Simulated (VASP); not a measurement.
# EuTe2: single point with PBE

Crystal: EuTe2.

```
Eu Te
1.0
     2.67410    1.54389    4.37585
    -2.67410    1.54389    4.37585
     0.00000   -3.08779    4.37585
Eu Te
1 2
Direct
  0.00000 0.00000 0.00000
  0.24983 0.24983 0.24983
  0.75017 0.75017 0.75017
```

```yaml
Program: VASP 6.6.1
Task: single point
Functional: PBE
Potentials_or_basis: VASP PAW PBE potentials, release 64 (Eu, Te)
Cutoff: 520 eV
k_mesh: 8 × 8 × 8
Occupations: gaussian, width 0.05 eV
Spin: collinear spin, ferromagnetic start
Starting_moments: "[7.34, 0.0, 0.0] μB"
```

The pressure is -0.1 GPa, the net moment is 6.88 μB per cell and the site moments are Eu +6.46; Te +0.03 μB. The valence electrons inside the program's atomic spheres are Eu 14.66; Te 3.37.

Levels at points of the mesh, in eV from the Fermi level:
Spin up:
```tsv
k point	band 14	band 15	band 16	band 17	band 18	band 19	band 20	band 21	band 22	band 23
(0.00, 0.00, 0.00)	-0.39	-0.39	-0.22	0.50	0.50	0.50	2.25	2.25	3.97	4.81
(0.50, 0.00, 0.00)	-0.37	-0.37	-0.33	-0.19	-0.19	-0.11	2.74	2.75	3.89	5.80
(0.50, 0.50, 0.00)	-0.30	-0.30	-0.30	-0.21	-0.20	1.40	1.71	3.29	3.93	4.71
(0.50, 0.50, 0.50)	-0.37	-0.37	-0.32	-0.19	-0.19	-0.11	2.74	2.74	3.87	5.80
```
Spin down:
```tsv
k point	band 7	band 8	band 9	band 10	band 11	band 12	band 13	band 14	band 15	band 16
(0.00, 0.00, 0.00)	-2.80	-2.79	-2.79	0.21	0.21	0.22	2.79	2.79	4.24	4.32
(0.50, 0.00, 0.00)	-2.07	-2.07	-1.85	-1.51	-1.23	-1.22	3.43	3.44	4.05	4.34
(0.50, 0.50, 0.00)	-3.91	-2.57	-2.57	0.02	0.03	1.05	2.17	4.10	4.13	4.32
(0.50, 0.50, 0.50)	-2.06	-2.06	-1.85	-1.50	-1.23	-1.23	3.43	3.43	4.05	4.34
```

It took 25 min on 1 thread of AMD EPYC 7R13 Processor (Zen 3) (shared host), peak memory 0.48 GiB.

Caveat: spin-orbit coupling is left out, which moves the levels of the heavy elements; a cell with one magnetic atom can't hold antiferromagnetic order, which such compounds often take; semilocal functionals describe open f shells poorly, which spoils levels, moments and volumes. The state reached can hang on the start; a lower one may exist.
